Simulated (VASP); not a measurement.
Input of a VASP 6.6.1 run:

INCAR

```
  ALGO = Normal
  DIPOL = 0.5 0.5 0.500
  EDIFF = 1E-6
  ENCUT = 400
  GGA = PE
  GGA_COMPAT = False
  IDIPOL = 3
  ISIF = 2
  ISMEAR = 0
  ISYM = 0
  IVDW = 12
  LASPH = True
  LCHARG = False
  LDIPOL = True
  LREAL = False
  LWAVE = False
  NBANDS = 66
  NELM = 120
  NELMDL = -8
  PREC = Accurate
  SIGMA = 0.03
```

File KPOINTS:

```
k-points
0
Gamma
  3 3 1
```

File POSCAR:

```
Si
1.0
    7.6665819828      0.0000000000      0.0000000000
    0.0000000000      7.6665819828      0.0000000000
    0.0000000000      0.0000000000     21.3763651175
Si
24
Direct
   -0.0787636013     -0.0004951781      0.3365086454
    1.1288804752      0.4984464043      0.3681508560
    0.6226645531      1.0008191645      0.3720053620
    0.4173882327      0.4997739495      0.3350043705
    0.4940140133      0.2683062475      0.4040534204
    0.4852046254      0.7365581330      0.4025291723
    0.0073983124      0.2346120572      0.4038764810
   -0.0005808276      0.7603231400      0.4024845988
    0.2440466298      0.7629378032      0.4724134661
    0.2544153729      0.2356605942      0.4732608696
    0.7436105519      0.7327897426      0.4621851555
    0.7539965747      0.2724356638      0.4632012427
    0.7414813143      1.0014845523      0.5168429537
    0.7427991051      0.5038183416      0.5331728094
    0.2466524463     -0.0012931062      0.5423017255
    0.2454300831      0.5002124545      0.5339334407
    0.4955518828      0.5235524950      0.6005975584
    0.5168859620      0.9884184241      0.5938191844
   -0.0066969067      0.4784076729      0.5996053990
   -0.0268673033      1.0071412601      0.5916872145
   -0.1345407910      0.7400914715      0.6301270369
   -0.0859843395      0.2375674786      0.6638208278
    0.5733766366      0.7597575999      0.6681626425
    0.6196369979      0.2586736341      0.6302555668
```

Potentials or basis: VASP PAW PBE potentials, release 64 (Si).

Run with:

```console
$ cat potpaw_PBE.64/Si/POTCAR > POTCAR
$ mpirun -np 1 vasp_std > vasp.out
```

(1) Estimate the dispersion energy per atom.

(2) What does it give for the largest force?

(3) What does it give for the band gap on the k mesh?

Answers

(1) -0.252 eV.

(2) 0.088 eV/Å.

(3) 0.05 eV (least direct gap 0.19 eV).

Timing: the PBE+D3(BJ) single point behind this (24 atoms in its input) needed 19 min of wall time on one MPI rank of virtual AMD Turin. The host was shared with other jobs, which can slow a run.
